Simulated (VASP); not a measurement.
# CoSn (P6/mmm) in VASP: further runs, part 2 of 2

VASP 6.6.1.

**3. Single point, PBEsol**

This run uses another cell than the first one, of the same volume but with other edges.

Input file INCAR:

```
  PREC = Accurate
  ENCUT = 520
  EDIFF = 1E-6
  ISMEAR = 0
  SIGMA = 0.15
  LREAL = False
  LASPH = True
  NELM = 100
  ALGO = Fast
  ISIF = 2
  LWAVE = False
  LCHARG = False
  GGA = PS
  NBANDS = 44
```

Input file KPOINTS:

```
regular mesh
0
Gamma
  12 12 12
```

Input file POSCAR:

```
CoSn
1.0
    5.0564916810      0.0000000000      0.0000000000
   -2.5282458405      4.3790502497      0.0000000000
    0.0000000000      0.0000000000      4.4419329658
Co Sn
3 3
Direct
    0.0000000000      0.5000000000      0.0000000000
    0.5000000000      0.5000000000      0.0000000000
    0.5000000000      0.0000000000      0.0000000000
    0.6666666667      0.3333333333      0.5000000000
    0.3333333333      0.6666666667      0.5000000000
    0.0000000000      0.0000000000      0.0000000000
```

Potentials or basis: VASP PAW PBE potentials, release 64 (Co, Sn_d).

Started as:

```sh
$ cat potpaw_PBE.64/Co/POTCAR potpaw_PBE.64/Sn_d/POTCAR > POTCAR
$ mpirun -np 1 vasp_std > vasp.out
```

OUTCAR:

```text
PREC = Accurate
   ENCUT = 520
   EDIFF = 1E-6
   ISMEAR = 0
   LREAL = False
   LASPH = True
   NELM = 100
   ISIF = 2
   GGA = PS

 ion  position               nearest neighbor table
   1  0.000  0.500  0.000-   3 2.53   6 2.53   6 2.53   3 2.53   2 2.53   2 2.53   5 2.66   5 2.66
                             4 2.66   4 2.66
   2  0.500  0.500  0.000-   3 2.53   6 2.53   3 2.53   6 2.53   1 2.53   1 2.53   5 2.66   5 2.66
                             4 2.66   4 2.66
   3  0.500  0.000  0.000-   1 2.53   2 2.53   2 2.53   1 2.53   6 2.53   6 2.53   5 2.66   5 2.66
                             4 2.66   4 2.66
   4  0.667  0.333  0.500-   3 2.66   3 2.66   1 2.66   1 2.66   2 2.66   2 2.66   5 2.92   5 2.92
                             5 2.92   6 3.67   6 3.67   6 3.67   6 3.67   6 3.67   6 3.67
   5  0.333  0.667  0.500-   3 2.66   3 2.66   1 2.66   1 2.66   2 2.66   2 2.66   4 2.92   4 2.92
                             4 2.92   6 3.67   6 3.67   6 3.67   6 3.67   6 3.67   6 3.67
   6  0.000  0.000  0.000-   1 2.53   2 2.53   1 2.53   2 2.53   3 2.53   3 2.53   5 3.67   4 3.67
                             5 3.67   4 3.67   4 3.67   4 3.67   5 3.67   5 3.67   4 3.67   5 3.67

  LATTYP: Found a hexagonal cell.
 ALAT       =     5.0564916810
 C/A-ratio  =     0.8784614405

  Lattice vectors:

 A1 = (   5.0564916810,   0.0000000000,   0.0000000000)
 A2 = (  -2.5282458405,   4.3790502497,   0.0000000000)
 A3 = (   0.0000000000,   0.0000000000,   4.4419329658)

Analysis of symmetry for initial positions (statically):
=====================================================================
 Subroutine PRICEL returns:
 Original cell was already a primitive cell.

 Routine SETGRP: Setting up the symmetry group for a
 hexagonal supercell.

 Subroutine GETGRP returns: Found 24 space group operations
 (whereof 24 operations were pure point group operations)
 out of a pool of 24 trial point group operations.

The static configuration has the point symmetry D_6h.

Analysis of symmetry for dynamics (positions and initial velocities):
[... 139 lines left out ...]
     AMIX_MAG =   1.60;   BMIX_MAG =  1.00
  volume/ion in A,a.u.               =      16.39       110.62
  Fermi-wavevector in a.u.,A,eV,Ry     =   1.454646  2.748883 28.789878  2.115996
  Thomas-Fermi vector in A             =   2.571773
   LORBIT       =      0    0 simple, 1 ext, 2 COOP (PROOUT), +10 PAW based schemes
   GGA     = PS    functional components
   LHFCALC =     F    Hartree Fock is set to
   AEXX    =    0.0000 exact exchange contribution
   IVDW    =     0    specifies the selected vdW correction
   LEPSILON=     F    determine dielectric tensor
   LRPA    =     F    only Hartree local field effects (RPA)
 non-spin polarized calculation
 RMM-DIIS sequential band-by-band and
 Gauss-broadening in eV      SIGMA  =   0.15
  energy-cutoff  :      520.00
  volume of cell :       98.36
 maximum number of plane-waves:      2689
 NGX is ok and might be reduce to    40

 number of electron      68.9999997 magnetization

 Free energy of the ion-electron system (eV)
  ---------------------------------------------------
  ext. energy  EPLUGINS =         0.00000000
  ---------------------------------------------------
  free energy    TOTEN  =       -36.60345607 eV

  energy without entropy =      -36.52869021  energy(sigma->0) =      -36.56607314

 E-fermi :  10.2297     XC(G=0): -12.0885

 val. band max:       10.2210653599   @ k =   0.2500   0.2500   0.2500
 cond. band min:      10.2302640567   @ k =   0.5000  -0.0000   0.3333
 fundamental gap:      0.0091986967
 Fermi energy:        10.2296578059

 k-point     1 :       0.0000    0.0000    0.0000
  band No.  band energies     occupation
      1     -11.2039      2.00000
      2     -11.2039      2.00000
      3     -11.1237      2.00000
      4     -11.0664      2.00000
      5     -11.0664      2.00000
      6     -11.0599      2.00000
[... 1117 lines left out ...]
     43      15.2768      0.00000
     44      15.7847      0.00000

 [... further k-points ...]
[... 5 lines left out ...]
  --------------------------------------------------------------------------------------
  -------------------------------------------------------------------------------------
  Total        4.8305097      4.8305097     -7.0431493     -0.0000000     -0.0000000      0.0000000
  in kB       78.6868780     78.6868780   -114.7298043     -0.0000000     -0.0000000      0.0000000
  external PRESSURE =      14.2146506 kB  Pullay stress =       0.0000000 kB

 VOLUME and BASIS-vectors are now :
 -----------------------------------------------------------------------------
  energy-cutoff  :      520.00
  volume of cell :       98.36
      direct lattice vectors                 reciprocal lattice vectors
     5.056491681  0.000000000  0.000000000     0.197765578  0.114180010  0.000000000
    -2.528245840  4.379050250  0.000000000     0.000000000  0.228360019  0.000000000
     0.000000000  0.000000000  4.441932966     0.000000000  0.000000000  0.225127215

 POSITION                                       TOTAL-FORCE (eV/Angst)
 -----------------------------------------------------------------------------------
     -1.26412      2.18953      0.00000         0.000000      0.000000      0.000000
      1.26412      2.18953      0.00000         0.000000      0.000000      0.000000
      2.52825      0.00000      0.00000         0.000000      0.000000      0.000000
      2.52825      1.45968      2.22097         0.000000     -0.000000     -0.000000
     -0.00000      2.91937      2.22097        -0.000000      0.000000      0.000000
      0.00000      0.00000      0.00000         0.000000      0.000000      0.000000
 -----------------------------------------------------------------------------------
    total drift:                               -0.000000      0.000000     -0.000000

  FREE ENERGIE OF THE ION-ELECTRON SYSTEM (eV)
  ---------------------------------------------------
  free  energy   TOTEN  =       -36.6034560670 eV

  energy  without entropy=      -36.5286902144  energy(sigma->0) =      -36.56607314
```

It took 5.4 min on 1 thread of Intel Xeon 6975P-C (Granite Rapids), shared host; peak memory 0.56 GiB.

Results:

| Property | Result |
| --- | --- |
| Free energy | -36.6035 eV |
| Pressure | 1.4 GPa |
| Band gap on the k mesh | zero (an odd number of electrons rules out a gap without spin polarisation) |

Caveat: the stress differs along the axes, from -11 to 8 GPa; the PAW data sets were made with another functional, which shifts forces and pressure a little; spin-orbit coupling is left out, which moves the levels of the heavy elements; the run has no spin polarisation. Spin polarisation is off, so any magnetic state and its effect on volume and gap are missing.
